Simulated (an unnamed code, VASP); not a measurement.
**One calculation of TiCo, two programs**

The input INCAR:

```
SYSTEM = TiCo
ALGO = Normal
EDIFF = 1E-6
ENCUT = 520
GGA = PE
ISIF = 2
ISMEAR = -1
ISPIN = 2
LASPH = .TRUE.
LCHARG = .TRUE.
LELF = .TRUE.
LMAXMIX = 4
LORBIT = 11
LREAL = .FALSE.
LVHAR = .TRUE.
LWAVE = .FALSE.
MAGMOM = 1 1 2 2
NBANDS = 33
NELM = 150
PREC = Accurate
SIGMA = 0.03
```

The input KPOINTS:

```
k-points
0
G
  12 12 6
  0 0 0
```

File POSCAR:

```
TiCo
1.0
    2.9861109900      0.0000000000      0.0000000000
    0.0000000000      2.9861109900      0.0000000000
    0.0000000000      0.0000000000      5.9722219800
Ti Co
2 2
Direct
    0.0000000000      0.0000000000      0.0000000000
    0.0000000000      0.0000000000      0.5000000000
    0.5000000000      0.5000000000      0.2500000000
    0.5000000000      0.5000000000      0.7500000000
```

Input for the unnamed code:

```yaml
crystal:
  lattice:
    - [2.98611099, 0.0, 0.0]
    - [0.0, 2.98611099, 0.0]
    - [0.0, 0.0, 5.97222198]
  atoms:
    - { symbol: Ti, position: [0.0, 0.0, 0.0], spin: 1.0 }
    - { symbol: Ti, position: [0.0, 0.0, 0.5], spin: 1.0 }
    - { symbol: Co, position: [0.5, 0.5, 0.25], spin: 2.0 }
    - { symbol: Co, position: [0.5, 0.5, 0.75], spin: 2.0 }
magnetization:
  spin_polarized: true
kpoints:
  mp_grid: { grid: [12, 12, 6] }
scf:
  occupations: { method: fermi_dirac, width: 0.03 }
  lower_state_search: "off"
hamiltonian:
  xc: pbe
  pseudopotentials: { kind: paw }
output:
  forces: true
  stress: true
  eigenvalues: true
  populations: true
```

Alike in both runs: task single point; functional PBE; k mesh 12 × 12 × 6; occupations fermi-dirac, width 0.03 eV; collinear spin.

|  | VASP | unnamed code |
| --- | --- | --- |
| version | VASP 6.6.1 | unnamed code |
| potentials or method | VASP PAW PBE potentials, release 64 (Ti_sv, Co) | PAW with the unnamed code's default frozen-core files, scalar-relativistic |
| plane-wave cutoff (eV) | 520 | 420 |
| valence electrons in the cell | 42 | 58 |

The unnamed code gave:

```
pressure (GPa)                                                : -0.2
net moment per atom (μB)                                      : 0.44
size of the moment on the site where the two differ most (μB) : 0.97
```

Problem. Which values does VASP return?

Solution. Pressure (GPa): -0.8; net moment per atom (μB): 0.43; size of the moment on the site where the two differ most (μB): 0.93.

Site moments also hang on the region over which each program counts them. VASP's potentials hold 42 valence electrons a cell and the unnamed code's 58, so a difference there can come from the potentials and not from the codes.

Run times:

- unnamed code: 11 s of wall time on 2 threads of an Intel Xeon 6975P-C (Granite Rapids), started by `dft run input.yaml --threads 2 --pin off --max-ram 6144MiB --backend cpu --events-out ev --progress --plain --runs-dir out`.

Each time is that of a single run on a host shared with other jobs, which can slow it. A run may also have computed things that aren't shown. The unnamed code was a development build.
